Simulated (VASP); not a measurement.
# CoSn2 (I4/mcm) in VASP: single point with PBEsol

Aim: the single point of CoSn2 with PBEsol.

Program: VASP 6.6.1. These are calculated values, not measurements. Logs are shortened: lines on timing, memory, paths and dates and some standing lists are left out, and cuts for length are marked.

## 1. The cell of the first run

The structure is tetragonal, space group I4/mcm (No. 140). The conventional cell has a = 6.449 Å, b = 6.449 Å, c = 5.529 Å, α = 90.00°, β = 90.00°, γ = 90.00°. Within 3.7 Å of Sn (site symmetry m2m) lie 4 Co at 2.80 Å and 11 Sn at 2.88 to 3.44 Å. Within 3.6 Å of Co (site symmetry 422) lie 2 Co at 2.76 Å and 8 Sn at 2.80 Å.

## 2. Single point, PBEsol, collinear spin, ferromagnetic start (19.16 Å³/atom)

File INCAR:

```
SYSTEM = CoSn2
  PREC = Accurate
  ENCUT = 520
  EDIFF = 1E-6
  ISMEAR = -1
  SIGMA = 0.05
  LREAL = .FALSE.
  LASPH = .TRUE.
  NELM = 150
  ALGO = Normal
  ISIF = 2
  LWAVE = .FALSE.
  LCHARG = .FALSE.
  ISPIN = 2
  MAGMOM = 0 0 0 0 2 2
  LORBIT = 11
  LMAXMIX = 4
  GGA = PS
  NBANDS = 50
```

File KPOINTS:

```
regular mesh
0
G
  7 7 7
  0 0 0
```

File POSCAR:

```
CoSn2
1.0
   -3.2243798027      3.2243798027      2.7644054333
    3.2243798027     -3.2243798027      2.7644054333
    3.2243798027      3.2243798027     -2.7644054333
Sn Co
4 2
Direct
    0.8420000000      0.6580000000      0.5000000000
    0.3420000000      0.8420000000      0.1840000000
    0.1580000000      0.3420000000      0.5000000000
    0.6580000000      0.1580000000      0.8160000000
    0.7500000000      0.7500000000      0.0000000000
    0.2500000000      0.2500000000      0.0000000000
```

Potentials or basis: VASP PAW PBE potentials, release 64 (Sn_d, Co).

Command:

```sh
$ cat potpaw_PBE.64/Sn_d/POTCAR potpaw_PBE.64/Co/POTCAR > POTCAR
$ mpirun -np 1 vasp_std > vasp.out
```

OUTCAR:

```text
SYSTEM = CoSn2
   PREC = Accurate
   ENCUT = 520
   EDIFF = 1E-6
   ISMEAR = -1
   LREAL = .FALSE.
   LASPH = .TRUE.
   NELM = 150
   ISIF = 2
   ISPIN = 2
   LORBIT = 11
   GGA = PS

 ion  position               nearest neighbor table
   1  0.842  0.658  0.500-   6 2.80   5 2.80   5 2.80   6 2.80   3 2.88   3 3.23   3 3.23   2 3.43
                             4 3.43   4 3.43   2 3.43   2 3.44   4 3.44   2 3.44   4 3.44
   2  0.342  0.842  0.184-   5 2.80   6 2.80   6 2.80   5 2.80   4 2.88   4 3.23   4 3.23   3 3.43
                             1 3.43   1 3.43   3 3.43   1 3.44   3 3.44   1 3.44   3 3.44
   3  0.158  0.342  0.500-   5 2.80   6 2.80   6 2.80   5 2.80   1 2.88   1 3.23   1 3.23   2 3.43
                             4 3.43   4 3.43   2 3.43   2 3.44   4 3.44   4 3.44   2 3.44
   4  0.658  0.158  0.816-   6 2.80   5 2.80   5 2.80   6 2.80   2 2.88   2 3.23   2 3.23   3 3.43
                             1 3.43   1 3.43   3 3.43   1 3.44   3 3.44   1 3.44   3 3.44
   5  0.750  0.750  0.000-   6 2.76   6 2.76   1 2.80   2 2.80   4 2.80   2 2.80   1 2.80   4 2.80
                             3 2.80   3 2.80
   6  0.250  0.250  0.000-   5 2.76   5 2.76   2 2.80   3 2.80   4 2.80   1 2.80   3 2.80   1 2.80
                             4 2.80   2 2.80

  LATTYP: Found a body centered tetragonal cell.
 ALAT       =     6.4487596054
 C/A-ratio  =     0.8573448547

  Lattice vectors:

 A1 = (  -3.2243798027,   3.2243798027,   2.7644054333)
 A2 = (   3.2243798027,  -3.2243798027,   2.7644054333)
 A3 = (   3.2243798027,   3.2243798027,  -2.7644054333)

Analysis of symmetry for initial positions (statically):
=====================================================================
 Subroutine PRICEL returns:
 Original cell was already a primitive cell.

 Routine SETGRP: Setting up the symmetry group for a
 body centered tetragonal supercell.

 Subroutine GETGRP returns: Found 16 space group operations
 (whereof  8 operations were pure point group operations)
 out of a pool of 16 trial point group operations.

The static configuration has the point symmetry C_4h.
 The point group associated with its full space group is D_4h.

Analysis of symmetry for dynamics (positions and initial velocities):
=====================================================================
 Subroutine PRICEL returns:
 Original cell was already a primitive cell.

 Routine SETGRP: Setting up the symmetry group for a
 body centered tetragonal supercell.

 Subroutine GETGRP returns: Found 16 space group operations
 (whereof  8 operations were pure point group operations)
 out of a pool of 16 trial point group operations.

The dynamic configuration has the point symmetry C_4h.
 The point group associated with its full space group is D_4h.

Analysis of structural, dynamic, and magnetic symmetry:
=====================================================================
 Subroutine PRICEL returns:
 Original cell was already a primitive cell.

 Routine SETGRP: Setting up the symmetry group for a
 body centered tetragonal supercell.

 Subroutine GETGRP returns: Found 16 space group operations
 (whereof  8 operations were pure point group operations)
 out of a pool of 16 trial point group operations.

The overall configuration has the point symmetry C_4h.
 The point group associated with its full space group is D_4h.

 Subroutine INISYM returns: Found 16 space group operations
 (whereof  8 operations are pure point group operations),
 and found     1 'primitive' translations

----------------------------------------------------------------------------------------

                                     Primitive cell

  volume of cell :     114.9619

  direct lattice vectors                    reciprocal lattice vectors
    -3.224379803  3.224379803  2.764405433     0.000000000  0.155068581  0.180870720
     3.224379803 -3.224379803  2.764405433     0.155068581  0.000000000  0.180870720
     3.224379803  3.224379803 -2.764405433     0.155068581  0.155068581  0.000000000

  length of vectors
     5.332465436  5.332465436  5.332465436     0.238244584  0.238244584  0.219300090

  position of ions in fractional coordinates (direct lattice)
     0.842000000  0.658000000  0.500000000
     0.342000000  0.842000000  0.184000000
     0.158000000  0.342000000  0.500000000
     0.658000000  0.158000000  0.816000000
     0.750000000  0.750000000  0.000000000
[... 43 lines left out ...]
  0.142857  0.142857  0.000000      8.000000
  0.285714  0.142857  0.000000     16.000000
[... 16 lines left out ...]
 -0.142857  0.285714  0.142857      8.000000
 -0.428571  0.428571  0.142857      8.000000
 [... further k-points ...]
   k-points           NKPTS =     40   k-points in BZ     NKDIM =     40   number of bands    NBANDS=     50
   number of dos      NEDOS =    301   number of ions     NIONS =      6
   total plane-waves  NPLWV =  64000
   dimension x,y,z NGX =    40 NGY =   40 NGZ =   40
   dimension x,y,z NGXF=    80 NGYF=   80 NGZF=   80
   ions per type =               4   2
   NGX,Y,Z   is equivalent  to a cutoff of  12.47, 12.47, 12.47 a.u.
   NGXF,Y,Z  is equivalent  to a cutoff of  24.94, 24.94, 24.94 a.u.
 SYSTEM =  CoSn2
   PREC   = accura    normal or accurate (medium, high low for compatibility)
   ISTART =      0    job   : 0-new  1-cont  2-samecut
   ICHARG =      2    charge: 1-file 2-atom 10-const
   ISPIN  =      2    spin polarized calculation?
   LNONCOLLINEAR =      F non collinear calculations
   LSORBIT =      F    spin-orbit coupling
   LASPH  =      T    aspherical Exc in radial PAW
   ENCUT  =  520.0 eV  38.22 Ry    6.18 a.u.   9.91  9.91  9.91*2*pi/ulx,y,z
   NELM   =    150;   NELMIN=  2; NELMDL= -5     # of ELM steps
   EDIFF  = 0.1E-05   stopping-criterion for ELM
   LREAL  =      F    real-space projection
[... 7 lines left out ...]
   TEBEG  =    0.0;   TEEND  =   0.0 temperature during run
   PSTRESS=    0.0 pullay stress
   NELECT =      74.0000    total number of electrons
   NUPDOWN=      -1.0000    fix difference up-down
   EMIN   =  10.00;   EMAX   =-10.00  energy-range for DOS
   EFERMI =   0.00;   METHOD = LEGACY
   ISMEAR =    -1;   SIGMA  =   0.05  broadening in eV -4-tet -1-fermi 0-gaus
   EFERMI_NEDOS =   21; number of points for ismear=-14 and -15
   IALGO  =     38    algorithm
   IMIX   =      4    mixing-type and parameters
     AMIX     =   0.40;   BMIX     =  1.00
     AMIX_MAG =   1.60;   BMIX_MAG =  1.00
  volume/ion in A,a.u.               =      19.16       129.30
  Fermi-wavevector in a.u.,A,eV,Ry     =   1.413516  2.671158 27.184811  1.998027
  Thomas-Fermi vector in A             =   2.535153
   LORBIT       =     11    0 simple, 1 ext, 2 COOP (PROOUT), +10 PAW based schemes
   GGA     = PS    functional components
   LHFCALC =     F    Hartree Fock is set to
   AEXX    =    0.0000 exact exchange contribution
   IVDW    =     0    specifies the selected vdW correction
   LEPSILON=     F    determine dielectric tensor
   LRPA    =     F    only Hartree local field effects (RPA)
 spin polarized calculation
  energy-cutoff  :      520.00
  volume of cell :      114.96
 maximum number of plane-waves:      3116
   NGX = 19   NGY = 19   NGZ = 19

 number of electron      74.0000021 magnetization      -0.0058939

 number of electron      74.0000021 magnetization       0.0021320

 Free energy of the ion-electron system (eV)
  ---------------------------------------------------
  ext. energy  EPLUGINS =         0.00000000
  ---------------------------------------------------
  free energy    TOTEN  =       -32.96232753 eV

  energy without entropy =      -32.93704368  energy(sigma->0) =      -32.94968560

 E-fermi :   9.7449     XC(G=0): -11.7065

 val. band max:        9.7202466226   @ k =  -0.2857  -0.2857   0.1429
 cond. band min:       9.7473243168   @ k =   0.4286   0.2857   0.1429
 fundamental gap:      0.0270776943
 Fermi energy:         9.7448863903

 spin component 1

 k-point     1 :       0.0000    0.0000    0.0000
  band No.  band energies     occupation
      1     -11.7160      1.00000
      2     -11.6888      1.00000
      3     -11.6536      1.00000
      4     -11.6264      1.00000
      5     -11.6264      1.00000
      6     -11.6241      1.00000
[... 1237 lines left out ...]
     48      15.7037      0.00000
     49      17.1888      0.00000

 [... further k-points ...]

 spin component 2

 k-point     1 :       0.0000    0.0000    0.0000
  band No.  band energies     occupation
      1     -11.7160      1.00000
      2     -11.6888      1.00000
      3     -11.6536      1.00000
      4     -11.6265      1.00000
      5     -11.6265      1.00000
      6     -11.6241      1.00000
[... 1237 lines left out ...]
     48      15.7038      0.00000
     49      17.1889      0.00000

 [... further k-points ...]

 [bands above 49 left out]

------------------------ aborting loop because EDIFF is reached ----------------------------------------

  FORCE on cell =-STRESS in cart. coord.  units (eV):
  Direction    XX          YY          ZZ          XY          YZ          ZX
  --------------------------------------------------------------------------------------
  -------------------------------------------------------------------------------------
  Total       -5.4571979     -5.4571979     -5.4500475      0.0000000      0.0000000      0.0000000
  in kB      -76.0547200    -76.0547200    -75.9550672      0.0000000      0.0000000      0.0000000
  external PRESSURE =     -76.0215024 kB  Pullay stress =       0.0000000 kB

 VOLUME and BASIS-vectors are now :
 -----------------------------------------------------------------------------
  energy-cutoff  :      520.00
  volume of cell :      114.96
      direct lattice vectors                 reciprocal lattice vectors
    -3.224379803  3.224379803  2.764405433     0.000000000  0.155068581  0.180870720
     3.224379803 -3.224379803  2.764405433     0.155068581  0.000000000  0.180870720
     3.224379803  3.224379803 -2.764405433     0.155068581  0.155068581  0.000000000

 POSITION                                       TOTAL-FORCE (eV/Angst)
 -----------------------------------------------------------------------------------
      1.01890      2.20548      2.76441         0.567086     -0.567086     -0.000000
      2.20548     -1.01890      2.76441        -0.567086     -0.567086      0.000000
      2.20548      1.01890      0.00000        -0.567086      0.567086     -0.000000
      1.01890      4.24328      0.00000         0.567086      0.567086     -0.000000
      0.00000      0.00000      4.14661         0.000000      0.000000      0.000000
      0.00000      0.00000      1.38220         0.000000      0.000000      0.000000
 -----------------------------------------------------------------------------------
    total drift:                                0.000000      0.000000     -0.000000

  FREE ENERGIE OF THE ION-ELECTRON SYSTEM (eV)
  ---------------------------------------------------
  free  energy   TOTEN  =       -32.9623275271 eV

  energy  without entropy=      -32.9370436810  energy(sigma->0) =      -32.94968560

 total charge

# of ion       s       p       d       tot
------------------------------------------
    1        1.175   1.075  10.022  12.272
    2        1.175   1.075  10.022  12.272
    3        1.175   1.075  10.022  12.272
    4        1.175   1.075  10.022  12.272
    5        0.353   0.349   7.418   8.121
    6        0.353   0.349   7.418   8.121
--------------------------------------------------
tot          5.405   5.000  54.925  65.330

 magnetization (x)

# of ion       s       p       d       tot
------------------------------------------
    1       -0.000  -0.000  -0.000  -0.000
    2       -0.000  -0.000  -0.000  -0.000
    3       -0.000  -0.000  -0.000  -0.000
    4       -0.000  -0.000  -0.000  -0.000
    5        0.000   0.000   0.001   0.001
    6        0.000   0.000   0.001   0.001
--------------------------------------------------
tot         -0.000  -0.000   0.002   0.001
```

Wall time 8.2 min (1 thread of Intel Xeon Platinum 8488C (Sapphire Rapids), shared host); peak memory 0.49 GiB.

What came out:

* Free energy: -32.9623 eV
* Pressure: -7.6 GPa
* Largest force: 0.802 eV/Å
* Band gap on the k mesh: zero (filled and empty bands overlap)
* Net moment: 0.00 μB per cell
* Valence electrons inside the program's atomic spheres: Sn 12.27; Co 8.12

Forces in eV/Å, atoms in the order of the input:
```
Sn   0.567 -0.567  0.000
Sn  -0.567 -0.567  0.000
Sn  -0.567  0.567  0.000
Sn   0.567  0.567  0.000
Co   0.000  0.000  0.000
Co   0.000  0.000  0.000
```

Caveat: the cell stands under tension; the moments typed at the start vanished in this run; the PAW data sets were made with another functional, which shifts forces and pressure a little; spin-orbit coupling is left out, which moves the levels of the heavy elements.

The gap in the log of VASP goes by the Fermi energy; the results here count the filled bands.